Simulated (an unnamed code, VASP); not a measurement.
**TaC: VASP beside the unnamed code**

File INCAR:

```
SYSTEM = TaC
PREC = Accurate ; ENCUT = 600
EDIFF = 1E-7 ; ISMEAR = -1
SIGMA = 0.05 ; LREAL = .False.
LASPH = .True. ; NELM = 120
ALGO = Normal ; ISIF = 3
LWAVE = .False. ; LCHARG = .False.
GGA = PS ; IBRION = 2
NSW = 80 ; EDIFFG = -0.005
GGA_COMPAT = .False. ; NELMIN = 4
```

File KPOINTS:

```
regular mesh
0
Gamma
  10 10 10
  0 0 0
```

The input POSCAR:

```
TaC
1.0
    0.0000000000      2.2230000000      2.2230000000
    2.2230000000      0.0000000000      2.2230000000
    2.2230000000      2.2230000000      0.0000000000
Ta C
1 1
Direct
    0.0000000000      0.0000000000      0.0000000000
    0.5000000000      0.5000000000      0.5000000000
```

Contents of input.yaml:

```yaml
crystal:
  lattice:
    - [0.0, 2.223, 2.223]
    - [2.223, 0.0, 2.223]
    - [2.223, 2.223, 0.0]
  atoms:
    - { symbol: Ta, position: [0.0, 0.0, 0.0] }
    - { symbol: C, position: [0.5, 0.5, 0.5] }
kpoints:
  mp_grid: { grid: [10, 10, 10] }
scf:
  occupations: { method: fermi_dirac, width: 0.05 }
hamiltonian:
  xc: pbesol
  pseudopotentials: { kind: all_electron, lapw: { basis_error: 0.001 } }
output:
  forces: true
  stress: true
relax:
  f_tol: 0.005
  max_steps: 60
  cell: {}
```

Alike in both runs: task relaxation of cell and atoms; functional PBEsol; k mesh 10 × 10 × 10; occupations fermi-dirac, width 0.05 eV; no spin polarisation.

```csv
,VASP,unnamed code
version,VASP 6.6.1,unnamed code
potentials or method,"VASP PAW PBE potentials, release 64 (Ta_pv, C), cutoff 600 eV","all-electron LAPW, scalar-relativistic"
```

```tsv
	VASP	unnamed code	unnamed code less VASP
relaxed volume (Å³/atom)	10.96	10.93	-0.030
relaxed cell length with the largest relative difference (Å)	3.141	3.139	-0.0028
```

VASP's potentials were made for PBE, not for PBEsol. The unnamed code ran all-electron here, and VASP with PAW potentials.

Neither program's run includes spin-orbit coupling.

Run times:

|  | VASP | unnamed code |
| --- | --- | --- |
| wall time | not given | 31 s |
| run on | 1 core | 1 thread |
| processor | Intel Xeon 8259CL | Arm Neoverse V1 |
| launch command | `mpirun -np 1 vasp_std > vasp.out` | `dft run input.yaml --threads 1 --pin off --max-ram 3072MiB --backend cpu --events-out ev --progress --plain --runs-dir out` |

Each time is that of a single run on a shared host, so it is rough. The unnamed code's time covers its whole relaxation, of 4 steps. The unnamed code was a development build. These times show the scale of the cost.
